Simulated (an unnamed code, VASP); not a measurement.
# MgRh in VASP and in the unnamed code

INCAR

```
SYSTEM = MgRh
ALGO = Normal ; EDIFF = 1E-7
EDIFFG = -0.002 ; ENCUT = 600
GGA = PS ; GGA_COMPAT = .False.
IBRION = 2 ; ISIF = 3
ISMEAR = -1 ; LASPH = .True.
LCHARG = .False. ; LREAL = .False.
LWAVE = .False. ; NELM = 120
NELMIN = 4 ; NSW = 100
PREC = Accurate ; SIGMA = 0.05
```

KPOINTS

```
k-points
0
Gamma
  10 10 10
  0 0 0
```

Contents of POSCAR:

```
MgRh
1.0
    3.0992000000      0.0000000000      0.0000000000
    0.0000000000      3.0992000000      0.0000000000
    0.0000000000      0.0000000000      3.0992000000
Mg Rh
1 1
Direct
    0.0000000000      0.0000000000      0.0000000000
    0.5000000000      0.5000000000      0.5000000000
```

Input for the unnamed code:

```yaml
crystal:
  lattice:
    - [3.0992, 0.0, 0.0]
    - [0.0, 3.0992, 0.0]
    - [0.0, 0.0, 3.0992]
  atoms:
    - { symbol: Mg, position: [0.0, 0.0, 0.0] }
    - { symbol: Rh, position: [0.5, 0.5, 0.5] }
kpoints:
  mp_grid: { grid: [10, 10, 10] }
scf:
  occupations: { method: fermi_dirac, width: 0.05 }
  n_extra_bands: 4
hamiltonian:
  xc: pbesol
  pseudopotentials: { kind: paw }
relax:
  f_tol: 0.002
  max_steps: 80
  cell: {}
output:
  forces: true
  stress: true
```

Alike in both runs: task relaxation of cell and atoms; functional PBEsol; k mesh 10 × 10 × 10; occupations fermi-dirac, width 0.05 eV; no spin polarisation.

|  | VASP | unnamed code |
| --- | --- | --- |
| version | VASP 6.6.1 | unnamed code |
| potentials or method | VASP PAW PBE potentials, release 64 (Mg, Rh_pv) | PAW with the unnamed code's default frozen-core files, scalar-relativistic |
| plane-wave cutoff (eV) | 600 | 420 |
| valence electrons in the cell | 17 | 27 |

VASP gave:

* relaxed volume (Å³/atom): 14.66
* relaxed length of the cell vector where the two differ most in proportion (Å): 3.084

Question: Estimate the unnamed code's values.

Answer: Relaxed volume (Å³/atom): 14.66; relaxed length of the cell vector where the two differ most in proportion (Å): 3.083.

VASP's potentials were made for PBE, not for PBEsol. VASP's potentials hold 17 valence electrons a cell and the unnamed code's 27, so a difference there can come from the potentials and not from the codes.

Time and hardware:

|  | VASP | unnamed code |
| --- | --- | --- |
| wall time | not given | 5.5 s |
| run on | 1 core | 1 thread |
| processor | Intel Xeon 8481C | Intel Xeon Platinum 8488C (Sapphire Rapids) |
| launch command | `mpirun -np 1 vasp_std > vasp.out` | `dft run input.yaml --threads 1 --pin off --max-ram 3072MiB --backend cpu --events-out ev --progress --plain --runs-dir out` |

Each run was timed once on a shared host, so it is rough. The unnamed code's time covers its whole relaxation, of 4 steps. The unnamed code was a development build. These times show the scale of the cost.
